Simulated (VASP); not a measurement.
# Ta (Im-3m) in VASP: notebook

The runs below take Ta through single point, with r2SCAN+U, PBE.

All numbers are computed with VASP 6.6.1; they aren't measurements. Logs are shortened: lines on timing, memory, paths and dates and some standing lists are left out, and cuts for length are marked.

## Step 1: The cell of the first run

Symmetry: Im-3m, No. 229, cubic system. Conventional cell: a = 3.305 Å, b = 3.305 Å, c = 3.305 Å, α = 90.00°, β = 90.00°, γ = 90.00°. Within 3.8 Å of Ta (site symmetry m-3m) lie 14 Ta at 2.86 to 3.30 Å.

## Step 2: Single point, r2SCAN+U

POSCAR reads:

```
Ta
1.0
   -1.6522866612     -1.6522866612     -1.6522866612
    1.6522866612      1.6522866612     -1.6522866612
    1.6522866612     -1.6522866612      1.6522866612
Ta
1
Direct
    0.0000000000      0.0000000000      0.0000000000
```

INCAR.step1 reads:

```
SYSTEM = Ta
  ALGO = Normal
  EDIFF = 1E-5
  ENCUT = 550
  GGA = PE
  GGA_COMPAT = .FALSE.
  ISMEAR = 0
  LASPH = .TRUE.
  LCHARG = .FALSE.
  LDAU = .TRUE.
  LDAUJ = 0
  LDAUL = 2
  LDAUTYPE = 2
  LDAUU = 6
  LMAXMIX = 4
  LREAL = .FALSE.
  LWAVE = .TRUE.
  NBANDS = 12
  NELM = 200
  PREC = Accurate
  SIGMA = 0.1
```

INCAR.step2 reads:

```
SYSTEM = Ta
  ALGO = Normal
  EDIFF = 1E-6
  ENCUT = 550
  GGA_COMPAT = .FALSE.
  ISIF = 2
  ISMEAR = 0
  ISTART = 1
  LASPH = .TRUE.
  LCHARG = .FALSE.
  LDAU = .TRUE.
  LDAUJ = 0
  LDAUL = 2
  LDAUPRINT = 1
  LDAUTYPE = 2
  LDAUU = 6
  LMAXMIX = 4
  LMIXTAU = .TRUE.
  LREAL = .FALSE.
  LWAVE = .FALSE.
  METAGGA = R2SCAN
  NBANDS = 12
  NELM = 200
  PREC = Accurate
  SIGMA = 0.1
```

KPOINTS reads:

```
k-points
0
G
  18 18 18
  0 0 0
```

Potentials or basis: VASP PAW PBE potentials, release 64 (Ta_pv).

Command:

```console
cat potpaw_PBE.64/Ta_pv/POTCAR > POTCAR
cp INCAR.step1 INCAR
mpirun -np 1 vasp_std > vasp.out
cp INCAR.step2 INCAR
mpirun -np 1 vasp_std > vasp.out
```

OUTCAR:

```text
SYSTEM = Ta
   EDIFF = 1E-6
   ENCUT = 550
   ISIF = 2
   ISMEAR = 0
   ISTART = 1
   LASPH = .TRUE.
   LREAL = .FALSE.
   METAGGA = R2SCAN
   NELM = 200
   PREC = Accurate

 ion  position               nearest neighbor table
   1  0.000  0.000  0.000-

  LATTYP: Found a body centered cubic cell.
 ALAT       =     3.3045733224

  Lattice vectors:

 A1 = (  -1.6522866612,  -1.6522866612,  -1.6522866612)
 A2 = (   1.6522866612,   1.6522866612,  -1.6522866612)
 A3 = (   1.6522866612,  -1.6522866612,   1.6522866612)

Analysis of symmetry for initial positions (statically):
=====================================================================
 Subroutine PRICEL returns:
 Original cell was already a primitive cell.

 Routine SETGRP: Setting up the symmetry group for a
 body centered cubic supercell.

 Subroutine GETGRP returns: Found 48 space group operations
 (whereof 48 operations were pure point group operations)
 out of a pool of 48 trial point group operations.

The static configuration has the point symmetry O_h .

Analysis of symmetry for dynamics (positions and initial velocities):
=====================================================================
 Subroutine PRICEL returns:
 Original cell was already a primitive cell.

 Routine SETGRP: Setting up the symmetry group for a
 body centered cubic supercell.

 Subroutine GETGRP returns: Found 48 space group operations
 (whereof 48 operations were pure point group operations)
 out of a pool of 48 trial point group operations.

The dynamic configuration has the point symmetry O_h .

 Subroutine INISYM returns: Found 48 space group operations
 (whereof 48 operations are pure point group operations),
 and found     1 'primitive' translations

----------------------------------------------------------------------------------------

                                     Primitive cell

  volume of cell :      18.0433

  direct lattice vectors                    reciprocal lattice vectors
    -1.652286661 -1.652286661 -1.652286661     0.000000000 -0.302610928 -0.302610928
     1.652286661  1.652286661 -1.652286661     0.302610928  0.000000000 -0.302610928
     1.652286661 -1.652286661  1.652286661     0.302610928 -0.302610928  0.000000000

  length of vectors
     2.861844446  2.861844446  2.861844446     0.427956479  0.427956479  0.427956479

  position of ions in fractional coordinates (direct lattice)
     0.000000000  0.000000000  0.000000000

  ion indices of the primitive-cell ions
   primitive index   ion index
                 1           1

----------------------------------------------------------------------------------------

 KPOINTS: k-points

Automatic generation of k-mesh.
 Grid dimensions read from file:
 generate k-points for:   18   18   18

 Generating k-lattice:

  Cartesian coordinates                     Fractional coordinates (reciprocal lattice)
     0.000000000 -0.016811718 -0.016811718     0.055555556  0.000000000  0.000000000
     0.016811718  0.000000000 -0.016811718     0.000000000  0.055555556  0.000000000
     0.016811718 -0.016811718  0.000000000     0.000000000  0.000000000  0.055555556

  Length of vectors
     0.023775360  0.023775360  0.023775360

  Shift w.r.t. Gamma in fractional coordinates (k-lattice)
     0.000000000  0.000000000  0.000000000

 Subroutine IBZKPT returns following result:
 ===========================================

 Found    195 irreducible k-points:

 Following reciprocal coordinates:
            Coordinates               Weight
  0.000000  0.000000  0.000000      1.000000
  0.055556  0.000000  0.000000     12.000000
[... 37 lines left out ...]
   LSORBIT =      F    spin-orbit coupling
   LASPH  =      T    aspherical Exc in radial PAW
   ENCUT  =  550.0 eV  40.42 Ry    6.36 a.u.   5.47  5.47  5.47*2*pi/ulx,y,z
   NELM   =    200;   NELMIN=  2; NELMDL=  0     # of ELM steps
   EDIFF  = 0.1E-05   stopping-criterion for ELM
   LREAL  =      F    real-space projection
   EDIFFG = 0.1E-04   stopping-criterion for IOM
   NSW    =      0    number of steps for IOM
   IBRION =     -1    ionic relax: 0-MD 1-quasi-New 2-CG
   NFREE  =      0    steps in history (QN), initial steepest desc. (CG)
   ISIF   =      2    stress and relaxation
   ISYM   =      2    0-nonsym 1-usesym 2-fastsym
   POTIM  = 0.5000    time-step for ionic-motion
   TEBEG  =    0.0;   TEEND  =   0.0 temperature during run
   PSTRESS=    0.0 pullay stress
   NELECT =      11.0000    total number of electrons
   NUPDOWN=      -1.0000    fix difference up-down
   EMIN   =  10.00;   EMAX   =-10.00  energy-range for DOS
   EFERMI =   0.00;   METHOD = LEGACY
   ISMEAR =     0;   SIGMA  =   0.10  broadening in eV -4-tet -1-fermi 0-gaus
   EFERMI_NEDOS =   21; number of points for ismear=-14 and -15
   IALGO  =     38    algorithm
   IMIX   =      4    mixing-type and parameters
     AMIX     =   0.40;   BMIX     =  1.00
     AMIX_MAG =   1.60;   BMIX_MAG =  1.00
  volume/ion in A,a.u.               =      18.04       121.76
  Fermi-wavevector in a.u.,A,eV,Ry     =   1.388141  2.623207 26.217558  1.926936
  Thomas-Fermi vector in A             =   2.512296
   LORBIT       =      0    0 simple, 1 ext, 2 COOP (PROOUT), +10 PAW based schemes
 LDA+U is selected, type is set to LDAUTYPE =  2
   angular momentum for each species LDAUL =     2
   U (eV)           for each species LDAUU =   6.0
   J (eV)           for each species LDAUJ =   0.0
   METAGGA = R2SCAN    functional components
   LHFCALC =     F    Hartree Fock is set to
   AEXX    =    0.0000 exact exchange contribution
   IVDW    =     0    specifies the selected vdW correction
   LEPSILON=     F    determine dielectric tensor
   LRPA    =     F    only Hartree local field effects (RPA)
 non-spin polarized calculation
 Gauss-broadening in eV      SIGMA  =   0.10
  energy-cutoff  :      550.00
  volume of cell :       18.04
 maximum number of plane-waves:       543
 NGX is ok and might be reduce to    24

atom =   1  type =  1  l = 2

 onsite density matrix

spin component  1

  0.2453 -0.0000  0.0000  0.0000 -0.0000
 -0.0000  0.2453 -0.0000 -0.0000  0.0000
  0.0000 -0.0000  0.1722  0.0000  0.0000
  0.0000 -0.0000  0.0000  0.2453 -0.0000
 -0.0000  0.0000  0.0000 -0.0000  0.1722

spin component  2

  0.2453 -0.0000  0.0000  0.0000 -0.0000
 -0.0000  0.2453 -0.0000 -0.0000  0.0000
  0.0000 -0.0000  0.1722  0.0000  0.0000
  0.0000 -0.0000  0.0000  0.2453 -0.0000
 -0.0000  0.0000  0.0000 -0.0000  0.1722

 occupancies and eigenvectors

  o =  0.1722  v =  0.0000 -0.0000 -0.9983  0.0000  0.0583  0.0000  0.0000  0.0000  0.0000  0.0000      0.0000  0.0000  0.0000  0.0000  0.0000  0.0000  0.0000  0.0000  0.0000  0.0000
  o =  0.1722  v =  0.0000  0.0000  0.0000  0.0000  0.0000  0.0000 -0.0000 -0.9983  0.0000  0.0583      0.0000  0.0000  0.0000  0.0000  0.0000  0.0000  0.0000  0.0000  0.0000  0.0000
  o =  0.1722  v =  0.0000 -0.0000  0.0583 -0.0000  0.9983  0.0000  0.0000  0.0000  0.0000  0.0000      0.0000  0.0000  0.0000  0.0000  0.0000  0.0000  0.0000  0.0000  0.0000  0.0000
  o =  0.1722  v =  0.0000  0.0000  0.0000  0.0000  0.0000  0.0000 -0.0000  0.0583 -0.0000  0.9983      0.0000  0.0000  0.0000  0.0000  0.0000  0.0000  0.0000  0.0000  0.0000  0.0000
  o =  0.2453  v =  1.0000  0.0000  0.0000  0.0000  0.0000  0.0000  0.0000  0.0000  0.0000  0.0000      0.0000  0.0000  0.0000  0.0000  0.0000  0.0000  0.0000  0.0000  0.0000  0.0000
  o =  0.2453  v =  0.0000  0.0000  0.0000  0.0000  0.0000  1.0000  0.0000  0.0000  0.0000  0.0000      0.0000  0.0000  0.0000  0.0000  0.0000  0.0000  0.0000  0.0000  0.0000  0.0000
  o =  0.2453  v =  0.0000  0.0000  0.0000  0.0000  0.0000  0.0000 -0.3438  0.0000  0.9390 -0.0000      0.0000  0.0000  0.0000  0.0000  0.0000  0.0000  0.0000  0.0000  0.0000  0.0000
  o =  0.2453  v =  0.0000 -0.3438  0.0000  0.9390 -0.0000  0.0000  0.0000  0.0000  0.0000  0.0000      0.0000  0.0000  0.0000  0.0000  0.0000  0.0000  0.0000  0.0000  0.0000  0.0000
  o =  0.2453  v =  0.0000  0.0000  0.0000  0.0000  0.0000  0.0000 -0.9390  0.0000 -0.3438 -0.0000      0.0000  0.0000  0.0000  0.0000  0.0000  0.0000  0.0000  0.0000  0.0000  0.0000
  o =  0.2453  v =  0.0000 -0.9390  0.0000 -0.3438 -0.0000  0.0000  0.0000  0.0000  0.0000  0.0000      0.0000  0.0000  0.0000  0.0000  0.0000  0.0000  0.0000  0.0000  0.0000  0.0000

 number of electron      11.0000002 magnetization

 Free energy of the ion-electron system (eV)
  ---------------------------------------------------
  ext. energy  EPLUGINS =         0.00000000
  ---------------------------------------------------
  free energy    TOTEN  =       -43.31830319 eV

  energy without entropy =      -43.31204404  energy(sigma->0) =      -43.31517362

 E-fermi :   6.0596     XC(G=0): -13.8228

 val. band max:        6.0573623399   @ k =  -0.3889   0.5000   0.1667
 cond. band min:       6.0618378421   @ k =  -0.2778   0.4444   0.1111
 fundamental gap:      0.0044755022
 Fermi energy:         6.0595600123

 k-point     1 :       0.0000    0.0000    0.0000
  band No.  band energies     occupation
      1     -29.3745      2.00000
      2     -29.3745      2.00000
      3     -29.3745      2.00000
      4      -3.0206      2.00000
      5       7.2443      0.00000
      6       7.2443      0.00000
      7       7.2443      0.00000
      8      11.0776      0.00000
      9      11.0776      0.00000
     10      16.4843      0.00000
     11      21.1154      0.00000
     12      21.1154      0.00000
[... 331 lines left out ...]
 k-point    24 :       0.3889    0.1111    0.0000
  band No.  band energies     occupation
      1     -30.4915      2.00000
      2     -29.7893      2.00000
      3     -29.4334      2.00000
      4       1.7659      2.00000
      5       4.8391      2.00000
      6       6.0965      0.60097
      7      10.6157      0.00000
      8      12.1536      0.00000
      9      14.5323      0.00000
     10      16.4597      0.00000
     11      17.8941      0.00000
     12      19.1056      0.00000

 [... further k-points ...]

------------------------ aborting loop because EDIFF is reached ----------------------------------------

  FORCE on cell =-STRESS in cart. coord.  units (eV):
  Direction    XX          YY          ZZ          XY          YZ          ZX
  --------------------------------------------------------------------------------------
  -------------------------------------------------------------------------------------
  Total        2.7473816      2.7473816      2.7473816     -0.0000000     -0.0000000     -0.0000000
  in kB      243.9570578    243.9570578    243.9570578     -0.0000000     -0.0000000     -0.0000000
  external PRESSURE =     243.9570578 kB  Pullay stress =       0.0000000 kB

 VOLUME and BASIS-vectors are now :
 -----------------------------------------------------------------------------
  energy-cutoff  :      550.00
  volume of cell :       18.04
      direct lattice vectors                 reciprocal lattice vectors
    -1.652286661 -1.652286661 -1.652286661     0.000000000 -0.302610928 -0.302610928
     1.652286661  1.652286661 -1.652286661     0.302610928  0.000000000 -0.302610928
     1.652286661 -1.652286661  1.652286661     0.302610928 -0.302610928  0.000000000

 POSITION                                       TOTAL-FORCE (eV/Angst)
 -----------------------------------------------------------------------------------
      0.00000      0.00000      0.00000         0.000000     -0.000000     -0.000000
 -----------------------------------------------------------------------------------
    total drift:                                0.000000     -0.000000      0.000000

  FREE ENERGIE OF THE ION-ELECTRON SYSTEM (eV)
  ---------------------------------------------------
  free  energy   TOTEN  =       -43.3183031921 eV

  energy  without entropy=      -43.3120440432  energy(sigma->0) =      -43.31517362
```

Wall time 1.9 min (1 thread of Intel Xeon 8481C, shared host); peak memory 0.18 GiB.

What came out:

```
Free energy            : -43.3183 eV
Pressure               : 24.4 GPa
Band gap on the k mesh : zero (an odd number of electrons rules out a gap without spin polarisation)
```

Levels at points of the mesh, in eV from the Fermi level:
```tsv
k point	band 2	band 3	band 4	band 5	band 6	band 7	band 8	band 9	band 10	band 11
(0.00, 0.00, 0.00)	-35.43	-35.43	-9.08	1.18	1.18	1.18	5.02	5.02	10.42	15.06
(0.50, 0.00, 0.00)	-35.82	-35.44	-4.65	-1.30	0.66	4.77	6.07	8.51	10.40	11.80
(0.50, 0.50, 0.50)	-36.26	-36.26	-3.56	-3.56	7.51	7.51	7.51	8.17	8.17	8.17
```

Eigenvalues of the final occupation matrices:
| site | spin | trace | eigenvalues |
| --- | --- | --- | --- |
| site 1 d | 1 | 1.08 | 0.17 0.17 0.25 0.25 0.25 |
| site 1 d | 2 | 1.08 | 0.17 0.17 0.25 0.25 0.25 |

Caveat: the cell stands under pressure; the PAW data sets were made with another functional, which shifts forces and pressure a little; spin-orbit coupling is left out, which moves the levels of the heavy elements; U without spin polarisation on a metal has little footing; the U is typed as a test and isn't derived for this compound.

(Part 1 of 2 ends here.)

The gap in the log of VASP goes by the Fermi energy; the results here count the filled bands.